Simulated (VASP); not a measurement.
Write the native input for VASP 6.6.1 that does the following.

| Quantity | Value |
| --- | --- |
| Task | single point |
| Functional | PBE |
| Potentials or basis | VASP PAW PBE potentials, release 64 (Cs_sv, Cr_pv, I) |
| Cutoff | 520 eV |
| k mesh | 4 × 4 × 2 |
| Occupations | gaussian, width 0.1 eV |
| Spin | collinear spin, ferromagnetic start |
| Starting moments | [0.0, 3.0, 0.0, 0.0, 0.0, 0.0] μB |
| Dipole correction | no |
| Further INCAR settings | ALGO = Normal; EDIFF = 1e-06; NBANDS = 38 |

The structure of CsCrI4 lies in POSCAR:

```
CsCrI4
1.0
    5.6430000000      0.0000000000      0.0000000000
    0.0000000000      5.6430000000      0.0000000000
    0.0000000000      0.0000000000      9.5788016200
Cs Cr I
1 1 4
Direct
    0.5000000000      0.5000000000      0.5000000000
    0.0000000000      0.0000000000      0.0000000000
    0.0000000000      0.0000000000      0.7024680000
    0.5000000000      0.0000000000      0.0000000000
    0.0000000000      0.5000000000      0.0000000000
    0.0000000000      0.0000000000      0.2975320000
```

The input as run:

INCAR

```
PREC     = Accurate       # precision mode
ENCUT    = 520            # plane-wave cutoff, eV
EDIFF    = 1E-6           # SCF threshold, eV
ISMEAR   = 0              # smearing method
SIGMA    = 0.1            # smearing width, eV
LREAL    = F              # projectors in reciprocal space
LASPH    = T              # aspherical terms in the spheres
NELM     = 150            # most SCF steps
ALGO     = Normal         # electronic algorithm
ISIF     = 2              # what is computed and relaxed
LWAVE    = F              # write WAVECAR
LCHARG   = T              # write CHGCAR
ISPIN    = 2              # spin polarisation
MAGMOM   = 0 3 0 0 0 0    # initial moments
LORBIT   = 11             # projections on sites
LMAXMIX  = 4              # l up to which the mixer works
GGA      = PE             # functional
LELF     = T              # ELF
LVHAR    = T            
NBANDS   = 38             # bands
```

KPOINTS

```
Automatic mesh
0
Gamma
  4 4 2
```

Potentials or basis: VASP PAW PBE potentials, release 64 (Cs_sv, Cr_pv, I).

Run with:

```bash
$ cat potpaw_PBE.64/Cs_sv/POTCAR potpaw_PBE.64/Cr_pv/POTCAR potpaw_PBE.64/I/POTCAR > POTCAR
$ mpirun -np 1 vasp_std > vasp.out
```

Results of the run:

```json
{"Pressure": "-1.1 GPa", "Largest force": "0.342 eV/Å", "Net moment": "3.15 μB per cell", "Site moments": "Cs +0.00; Cr +3.35; I -0.07, -0.10 (each value once) μB", "Valence electrons inside the program's atomic spheres": "Cs 6.55; Cr 10.39; I 4.29, 4.28 (each value once)"}
```

Run time: 7.4 min on 1 thread of Intel(R) Xeon(R) Platinum 8259CL CPU @ 2.50GHz (Skylake/Cascade Lake) (shared host), peak memory 0.57 GiB.
